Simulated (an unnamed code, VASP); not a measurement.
**MoS2: VASP beside the unnamed code**

```
Mo S
1.0
     9.36699    0.00000    0.00000
    -4.68349    8.11205    0.00000
     0.00000    0.00000   12.08270
Mo S
18 36
Direct
  0.22189 0.11144 0.25000
  0.11144 0.22189 0.75000
  0.22189 0.44478 0.25000
  0.11144 0.55522 0.75000
  0.22189 0.77811 0.25000
  0.11144 0.88856 0.75000
  0.55522 0.11144 0.25000
  0.44478 0.22189 0.75000
  0.55522 0.44478 0.25000
  0.44478 0.55522 0.75000
  0.55522 0.77811 0.25000
  0.44478 0.88856 0.75000
  0.88856 0.11144 0.25000
  0.77811 0.22189 0.75000
  0.88856 0.44478 0.25000
  0.77811 0.55522 0.75000
  0.88856 0.77811 0.25000
  0.77811 0.88856 0.75000
  0.22223 0.11118 0.61927
  0.11111 0.22216 0.38073
  0.22216 0.11111 0.88073
  0.11118 0.22223 0.11927
  0.22223 0.44451 0.61927
  0.11111 0.55549 0.38073
  0.22216 0.44444 0.88073
  0.11118 0.55556 0.11927
  0.22223 0.77784 0.61927
  0.11111 0.88882 0.38073
  0.22216 0.77777 0.88073
  0.11118 0.88889 0.11927
  0.55556 0.11118 0.61927
  0.44444 0.22216 0.38073
  0.55549 0.11111 0.88073
  0.44451 0.22223 0.11927
  0.55556 0.44451 0.61927
  0.44444 0.55549 0.38073
  0.55549 0.44444 0.88073
  0.44451 0.55556 0.11927
  0.55556 0.77784 0.61927
  0.44444 0.88882 0.38073
  0.55549 0.77777 0.88073
  0.44451 0.88889 0.11927
  0.88889 0.11118 0.61927
  0.77777 0.22216 0.38073
  0.88882 0.11111 0.88073
  0.77784 0.22223 0.11927
  0.88889 0.44451 0.61927
  0.77777 0.55549 0.38073
  0.88882 0.44444 0.88073
  0.77784 0.55556 0.11927
  0.88889 0.77784 0.61927
  0.77777 0.88882 0.38073
  0.88882 0.77777 0.88073
  0.77784 0.88889 0.11927
```

Alike in both runs: task single point; functional PBE; k mesh 1 × 1 × 1; occupations fermi-dirac, width 0.01 eV; no spin polarisation.

```csv
,VASP,unnamed code
version,VASP 6.6.1,unnamed code
potentials or method,"VASP PAW PBE potentials, release 64 (Mo_sv, S)",plane-wave PAW DFT
plane-wave cutoff (eV),500,420
valence electrons in the cell,468,468
```

VASP gave:

| Quantity | Value |
| --- | --- |
| gap on the k mesh at the Fermi level (eV) | 1.31 |
| rms of the force components (eV/Å) | 0.194 |

What did the unnamed code give for the same quantities?

gap on the k mesh at the Fermi level (eV): 1.29; rms of the force components (eV/Å): 0.188.

The functional is the same, so the differences come from potentials, cutoffs and numerics.

The k mesh is coarse, so the values compare programs but aren't converged.

How long it took:

|  | VASP | unnamed code |
| --- | --- | --- |
| wall time | not given | 5.3 s |
| run on | 1 core | 8 threads |
| processor | virtual AMD Turin | Arm Neoverse V2 |
| launch command | `mpirun -np 1 vasp_gam > vasp.out` | `dft run input.yaml --threads 8 --pin off --max-ram 18841MiB --backend cpu --events-out ev --progress --plain --runs-dir out` |

Each run was timed once on a host shared with other jobs, which can slow it. A run may also have computed things that aren't shown. The unnamed code was a development build. These times show the scale of the cost.
